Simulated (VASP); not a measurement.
# Mg2ZnO3 (I-4m2) in VASP: a series of runs

Mg2ZnO3 is run at these levels: PBE; tasks: single point.

All numbers are computed with VASP 6.6.1; they aren't measurements. Logs are shortened: lines on timing, memory, paths and dates and some standing lists are left out, and cuts for length are marked.

### Step 1. The cell of the first run

Symmetry: I-4m2, No. 119, tetragonal system. Conventional cell: a = 3.294 Å, b = 3.294 Å, c = 13.977 Å, α = 90.00°, β = 90.00°, γ = 90.00°. Within 2.7 Å of Mg (site symmetry 2mm) lie 4 O at 2.02 Å. Zn (site symmetry -4m2) has 4 O at 2.02 Å within 2.7 Å. Within 2.7 Å of O (site symmetry 2mm) lie 2 Zn at 2.02 Å and 2 Mg at 2.02 Å. O (site symmetry -4m2) has 4 Mg at 2.02 Å within 2.7 Å.

### Step 2. Single point, PBE

INCAR

```
SYSTEM = Mg2ZnO3
PREC = Accurate
ENCUT = 520
EDIFF = 1E-6
ISMEAR = 0
SIGMA = 0.1
LREAL = .FALSE.
LASPH = .TRUE.
NELM = 60
ALGO = Normal
ISIF = 2
LWAVE = .FALSE.
LCHARG = .TRUE.
GGA = PE
LELF = .TRUE.
LVHAR = .TRUE.
NBANDS = 26
```

KPOINTS

```
regular mesh
0
G
  8 8 8
  0 0 0
```

POSCAR

```
Mg2ZnO3
1.0
   -1.6471772700      1.6471772700      6.9883812900
    1.6471772700     -1.6471772700      6.9883812900
    1.6471772700      1.6471772700     -6.9883812900
Mg Zn O
2 1 3
Direct
    0.6666666700      0.6666666700      0.0000000000
    0.3333333300      0.3333333300      0.0000000000
    0.0000000000      0.0000000000      0.0000000000
    0.5833333300      0.0833333300      0.5000000000
    0.2500000000      0.7500000000      0.5000000000
    0.9166666700      0.4166666700      0.5000000000
```

Potentials or basis: VASP PAW PBE potentials, release 64 (Mg, Zn, O).

On the command line:

```
cat potpaw_PBE.64/Mg/POTCAR potpaw_PBE.64/Zn/POTCAR potpaw_PBE.64/O/POTCAR > POTCAR
mpirun -np 1 vasp_std > vasp.out
```

OUTCAR:

```text
SYSTEM = Mg2ZnO3
   PREC = Accurate
   ENCUT = 520
   EDIFF = 1E-6
   ISMEAR = 0
   LREAL = .FALSE.
   LASPH = .TRUE.
   NELM = 60
   ISIF = 2
   GGA = PE

 ion  position               nearest neighbor table
   1  0.667  0.667  0.000-   5 2.02   5 2.02   4 2.02   4 2.02   2 3.29   2 3.29   2 3.29   2 3.29
                             3 3.29   3 3.29   3 3.29   3 3.29
   2  0.333  0.333  0.000-   5 2.02   5 2.02   6 2.02   6 2.02   1 3.29   1 3.29   1 3.29   1 3.29
                             3 3.29   3 3.29   3 3.29   3 3.29
   3  0.000  0.000  0.000-   4 2.02   6 2.02   4 2.02   6 2.02   1 3.29   1 3.29   2 3.29   1 3.29
                             2 3.29   2 3.29   1 3.29   2 3.29
   4  0.583  0.083  0.500-   3 2.02   3 2.02   1 2.02   1 2.02
   5  0.250  0.750  0.500-   2 2.02   1 2.02   2 2.02   1 2.02
   6  0.917  0.417  0.500-   3 2.02   3 2.02   2 2.02   2 2.02

  LATTYP: Found a body centered tetragonal cell.
 ALAT       =     3.2943545400
 C/A-ratio  =     4.2426406783

  Lattice vectors:

 A1 = (  -1.6471772700,   1.6471772700,   6.9883812900)
 A2 = (   1.6471772700,  -1.6471772700,   6.9883812900)
 A3 = (   1.6471772700,   1.6471772700,  -6.9883812900)

Analysis of symmetry for initial positions (statically):
=====================================================================
 Subroutine PRICEL returns:
 Original cell was already a primitive cell.

 Routine SETGRP: Setting up the symmetry group for a
 body centered tetragonal supercell.

 Subroutine GETGRP returns: Found  8 space group operations
 (whereof  8 operations were pure point group operations)
 out of a pool of 16 trial point group operations.

The static configuration has the point symmetry D_2d.

Analysis of symmetry for dynamics (positions and initial velocities):
=====================================================================
 Subroutine PRICEL returns:
 Original cell was already a primitive cell.

 Routine SETGRP: Setting up the symmetry group for a
 body centered tetragonal supercell.

 Subroutine GETGRP returns: Found  8 space group operations
 (whereof  8 operations were pure point group operations)
 out of a pool of 16 trial point group operations.

The dynamic configuration has the point symmetry D_2d.

 Subroutine INISYM returns: Found  8 space group operations
 (whereof  8 operations are pure point group operations),
 and found     1 'primitive' translations

----------------------------------------------------------------------------------------

                                     Primitive cell

  volume of cell :      75.8433

  direct lattice vectors                    reciprocal lattice vectors
    -1.647177270  1.647177270  6.988381290     0.000000000  0.303549599  0.071547327
     1.647177270 -1.647177270  6.988381290     0.303549599  0.000000000  0.071547327
     1.647177270  1.647177270 -6.988381290     0.303549599  0.303549599  0.000000000

  length of vectors
     7.366400680  7.366400680  7.366400680     0.311867567  0.311867567  0.429283960

  position of ions in fractional coordinates (direct lattice)
     0.666666670  0.666666670  0.000000000
     0.333333330  0.333333330  0.000000000
     0.000000000  0.000000000  0.000000000
     0.583333330  0.083333330  0.500000000
     0.250000000  0.750000000  0.500000000
     0.916666670  0.416666670  0.500000000

  ion indices of the primitive-cell ions
   primitive index   ion index
                 1           1
                 2           2
                 3           3
                 4           4
                 5           5
                 6           6

----------------------------------------------------------------------------------------

 KPOINTS: regular mesh

Automatic generation of k-mesh.
 Grid dimensions read from file:
 generate k-points for:    8    8    8

 Generating k-lattice:

  Cartesian coordinates                     Fractional coordinates (reciprocal lattice)
     0.000000000  0.037943700  0.008943416     0.125000000  0.000000000  0.000000000
     0.037943700  0.000000000  0.008943416     0.000000000  0.125000000  0.000000000
     0.037943700  0.037943700  0.000000000     0.000000000  0.000000000  0.125000000

  Length of vectors
     0.038983446  0.038983446  0.053660495

  Shift w.r.t. Gamma in fractional coordinates (k-lattice)
     0.000000000  0.000000000  0.000000000

 Subroutine IBZKPT returns following result:
 ===========================================

 Found     59 irreducible k-points:

 Following reciprocal coordinates:
            Coordinates               Weight
  0.000000  0.000000  0.000000      1.000000
  0.125000  0.000000  0.000000      8.000000
  0.250000  0.000000  0.000000      8.000000
  0.375000 -0.000000  0.000000      8.000000
  0.500000  0.000000  0.000000      4.000000
  0.125000  0.125000  0.000000      8.000000
[... 16 lines left out ...]
  0.250000  0.125000  0.125000     16.000000
  0.375000  0.125000  0.125000      8.000000
 [... further k-points ...]
   k-points           NKPTS =     59   k-points in BZ     NKDIM =     59   number of bands    NBANDS=     26
   number of dos      NEDOS =    301   number of ions     NIONS =      6
   total plane-waves  NPLWV = 175616
   dimension x,y,z NGX =    56 NGY =   56 NGZ =   56
   dimension x,y,z NGXF=   112 NGYF=  112 NGZF=  112
   ions per type =               2   1   3
   NGX,Y,Z   is equivalent  to a cutoff of  12.64, 12.64, 12.64 a.u.
   NGXF,Y,Z  is equivalent  to a cutoff of  25.28, 25.28, 25.28 a.u.
 SYSTEM =  Mg2ZnO3
   PREC   = accura    normal or accurate (medium, high low for compatibility)
   ISTART =      0    job   : 0-new  1-cont  2-samecut
   ICHARG =      2    charge: 1-file 2-atom 10-const
   ISPIN  =      1    spin polarized calculation?
   LNONCOLLINEAR =      F non collinear calculations
   LSORBIT =      F    spin-orbit coupling
   LASPH  =      T    aspherical Exc in radial PAW
   ENCUT  =  520.0 eV  38.22 Ry    6.18 a.u.  13.70 13.70 13.70*2*pi/ulx,y,z
   NELM   =     60;   NELMIN=  2; NELMDL= -5     # of ELM steps
   EDIFF  = 0.1E-05   stopping-criterion for ELM
   LREAL  =      F    real-space projection
   EDIFFG = 0.1E-04   stopping-criterion for IOM
   NSW    =      0    number of steps for IOM
   IBRION =     -1    ionic relax: 0-MD 1-quasi-New 2-CG
   NFREE  =      0    steps in history (QN), initial steepest desc. (CG)
   ISIF   =      2    stress and relaxation
   ISYM   =      2    0-nonsym 1-usesym 2-fastsym
   POTIM  = 0.5000    time-step for ionic-motion
   TEBEG  =    0.0;   TEEND  =   0.0 temperature during run
   PSTRESS=    0.0 pullay stress
   NELECT =      34.0000    total number of electrons
   NUPDOWN=      -1.0000    fix difference up-down
   EMIN   =  10.00;   EMAX   =-10.00  energy-range for DOS
   EFERMI =   0.00;   METHOD = LEGACY
   ISMEAR =     0;   SIGMA  =   0.10  broadening in eV -4-tet -1-fermi 0-gaus
   EFERMI_NEDOS =   21; number of points for ismear=-14 and -15
   IALGO  =     38    algorithm
   IMIX   =      4    mixing-type and parameters
     AMIX     =   0.40;   BMIX     =  1.00
     AMIX_MAG =   1.60;   BMIX_MAG =  1.00
  volume/ion in A,a.u.               =      12.64        85.30
  Fermi-wavevector in a.u.,A,eV,Ry     =   1.252936  2.367705 21.359070  1.569847
  Thomas-Fermi vector in A             =   2.386812
   LORBIT       =      0    0 simple, 1 ext, 2 COOP (PROOUT), +10 PAW based schemes
   GGA     = PE    functional components
   LHFCALC =     F    Hartree Fock is set to
   AEXX    =    0.0000 exact exchange contribution
   IVDW    =     0    specifies the selected vdW correction
   LEPSILON=     F    determine dielectric tensor
   LRPA    =     F    only Hartree local field effects (RPA)
 non-spin polarized calculation
 Gauss-broadening in eV      SIGMA  =   0.10
  energy-cutoff  :      520.00
  volume of cell :       75.84
 maximum number of plane-waves:      2072
   NGX = 27   NGY = 27   NGZ = 27

 number of electron      34.0000009 magnetization

 Free energy of the ion-electron system (eV)
  ---------------------------------------------------
  ext. energy  EPLUGINS =         0.00000000
  ---------------------------------------------------
  free energy    TOTEN  =       -32.34130046 eV

  energy without entropy =      -32.34130046  energy(sigma->0) =      -32.34130046

 E-fermi :   1.2628     XC(G=0):  -9.8372

 val. band max:        0.8242157805   @ k =   0.0000   0.0000   0.0000
 cond. band min:       2.8965732451   @ k =   0.0000   0.0000   0.0000
 fundamental gap:      2.0723574645
 Fermi energy:         1.2628209200

 k-point     1 :       0.0000    0.0000    0.0000
  band No.  band energies     occupation
      1     -15.8401      2.00000
      2     -15.3100      2.00000
      3     -15.1408      2.00000
      4      -3.8571      2.00000
      5      -3.7576      2.00000
      6      -3.7576      2.00000
[... 18 lines left out ...]
     25      14.6886      0.00000
     26      14.6886      0.00000

 k-point     2 :       0.1250    0.0000    0.0000
  band No.  band energies     occupation
      1     -15.7828      2.00000
      2     -15.3051      2.00000
      3     -15.1147      2.00000
      4      -3.8262      2.00000
      5      -3.7562      2.00000
      6      -3.7466      2.00000
[... 18 lines left out ...]
     25      14.6339      0.00000
     26      14.7486      0.00000

 k-point     3 :       0.2500    0.0000    0.0000
  band No.  band energies     occupation
      1     -15.6324      2.00000
      2     -15.2865      2.00000
      3     -15.0671      2.00000
      4      -3.8318      2.00000
      5      -3.7197      2.00000
      6      -3.6901      2.00000
[... 572 lines left out ...]
 k-point    23 :       0.2500    0.1250    0.1250
  band No.  band energies     occupation
      1     -15.3211      2.00000
      2     -15.1953      2.00000
      3     -14.9702      2.00000
      4      -3.8356      2.00000
      5      -3.5833      2.00000
      6      -3.5284      2.00000
[... 18 lines left out ...]
     25      12.9046      0.00000
     26      13.1889      0.00000

 k-point    24 :       0.3750    0.1250    0.1250
  band No.  band energies     occupation
      1     -15.2266      2.00000
      2     -15.2111      2.00000
      3     -14.9601      2.00000
      4      -3.7744      2.00000
      5      -3.6352      2.00000
      6      -3.5297      2.00000
[... 18 lines left out ...]
     25      13.0246      0.00000
     26      13.2742      0.00000

 [... further k-points ...]

------------------------ aborting loop because EDIFF is reached ----------------------------------------

  FORCE on cell =-STRESS in cart. coord.  units (eV):
  Direction    XX          YY          ZZ          XY          YZ          ZX
  --------------------------------------------------------------------------------------
  -------------------------------------------------------------------------------------
  Total       -1.5251648     -1.5251648     -1.7930718      0.0000000     -0.0000000      0.0000000
  in kB      -32.2188543    -32.2188543    -37.8783451      0.0000000     -0.0000000      0.0000000
  external PRESSURE =     -34.1053512 kB  Pullay stress =       0.0000000 kB

 VOLUME and BASIS-vectors are now :
 -----------------------------------------------------------------------------
  energy-cutoff  :      520.00
  volume of cell :       75.84
      direct lattice vectors                 reciprocal lattice vectors
    -1.647177270  1.647177270  6.988381290     0.000000000  0.303549599  0.071547327
     1.647177270 -1.647177270  6.988381290     0.303549599  0.000000000  0.071547327
     1.647177270  1.647177270 -6.988381290     0.303549599  0.303549599  0.000000000

 POSITION                                       TOTAL-FORCE (eV/Angst)
 -----------------------------------------------------------------------------------
      0.00000      0.00000      9.31784        -0.000000      0.000000     -0.210438
      0.00000      0.00000      4.65892        -0.000000      0.000000      0.210438
      0.00000      0.00000      0.00000        -0.000000      0.000000     -0.000000
     -0.00000      1.64718      1.16473         0.000000     -0.000000      0.332317
      1.64718      0.00000      3.49419        -0.000000      0.000000     -0.000000
     -0.00000      1.64718      5.82365         0.000000     -0.000000     -0.332317
 -----------------------------------------------------------------------------------
    total drift:                                0.000001     -0.000001      0.000000

  FREE ENERGIE OF THE ION-ELECTRON SYSTEM (eV)
  ---------------------------------------------------
  free  energy   TOTEN  =       -32.3413004609 eV

  energy  without entropy=      -32.3413004609  energy(sigma->0) =      -32.34130046
```

Run time: 4.4 min. Hardware: 1 thread of AMD EPYC 9R45 (Zen 5), shared host; peak memory 0.44 GiB.

Results:

```
Free energy            : -32.3413 eV
Pressure               : -3.4 GPa
Largest force          : 0.332 eV/Å
Band gap on the k mesh : 2.07 eV
```

Forces in eV/Å, atoms in the order of the input:
```
Mg   0.000  0.000 -0.210
Mg   0.000  0.000  0.210
Zn   0.000  0.000  0.000
O    0.000  0.000  0.332
O    0.000  0.000  0.000
O    0.000  0.000 -0.332
```

Stress tensor (GPa, compression positive):
```
-3.22  0.00  0.00
 0.00 -3.22  0.00
 0.00  0.00 -3.79
```

Levels at points of the mesh, in eV from the valence-band top:
```
           k point  band 13  band 14  band 15  band 16  band 17  band 18  band 19  band 20  band 21  band 22
(0.00, 0.00, 0.00)    -1.12    -1.12    -0.16     0.00     0.00     2.07     5.50     5.62    10.53    11.11
(0.50, 0.00, 0.00)    -1.02    -0.91    -0.70    -0.50    -0.26     6.02     7.06     7.46     8.26     9.43
(0.50, 0.50, 0.00)    -1.78    -1.77    -1.55    -1.44    -1.42     5.50     6.64     6.75     8.92    10.60
(0.50, 0.50, 0.50)    -0.97    -0.97    -0.83    -0.05    -0.05     3.51     4.06     5.58    10.80    11.01
```

Caveat: the cell stands under tension.

### Step 3. Single point, PBE

This run uses another cell than the first one, of 12.25 Å³/atom.

INCAR

```
SYSTEM = Mg2ZnO3
PREC = Accurate ; ENCUT = 520
EDIFF = 1E-7 ; ISMEAR = 0
SIGMA = 0.02 ; LREAL = .FALSE.
LASPH = .TRUE. ; NELM = 100
ALGO = Normal ; ISIF = 2
LWAVE = .FALSE. ; LCHARG = .FALSE.
GGA = PE ; NBANDS = 26
```

KPOINTS

```
Automatic mesh
0
G
  12 12 12
  0 0 0
```

POSCAR

```
Mg2ZnO3
1.0
   -1.6372145582      1.6372145582      6.8576545199
    1.6372145582     -1.6372145582      6.8576545199
    1.6372145582      1.6372145582     -6.8576545199
Mg Zn O
2 1 3
Direct
    0.6663034889      0.6663034889      0.0000000000
    0.3336965111      0.3336965111      0.0000000000
    0.0000000000      0.0000000000      0.0000000000
    0.5845211342      0.0845211342      0.5000000000
    0.2500000000      0.7500000000      0.5000000000
    0.9154788658      0.4154788658      0.5000000000
```

Potentials or basis: VASP PAW PBE potentials, release 64 (Mg, Zn, O).

On the command line:

```
cat potpaw_PBE.64/Mg/POTCAR potpaw_PBE.64/Zn/POTCAR potpaw_PBE.64/O/POTCAR > POTCAR
mpirun -np 1 vasp_std > vasp.out
```

Wall time 11 min (1 thread of AMD EPYC 9R45 (Zen 5), shared host); peak memory 0.59 GiB.

It converged, with:

```
Free energy            : -32.3736 eV
Pressure               : 0.0 GPa
Largest force          : 0.073 eV/Å
Band gap on the k mesh : 2.23 eV
```

Forces on the atoms (eV/Å):
```
Mg   0.000  0.000  0.002
Mg   0.000  0.000 -0.002
Zn   0.000  0.000  0.000
O    0.000  0.000  0.073
O    0.000  0.000  0.000
O    0.000  0.000 -0.073
```

Levels at points of the mesh, in eV from the valence-band top:
```
           k point  band 15  band 16  band 17  band 18  band 19  band 20
(0.00, 0.00, 0.00)    -0.14     0.00     0.00     2.23     5.76     5.76
(0.50, 0.00, 0.00)    -0.77    -0.46    -0.28     6.17     7.19     7.74
(0.50, 0.50, 0.00)    -1.54    -1.41    -1.36     5.63     6.82     6.82
(0.50, 0.50, 0.50)    -0.80    -0.06    -0.06     3.66     4.30     5.72
```

A k mesh can miss the band edges.
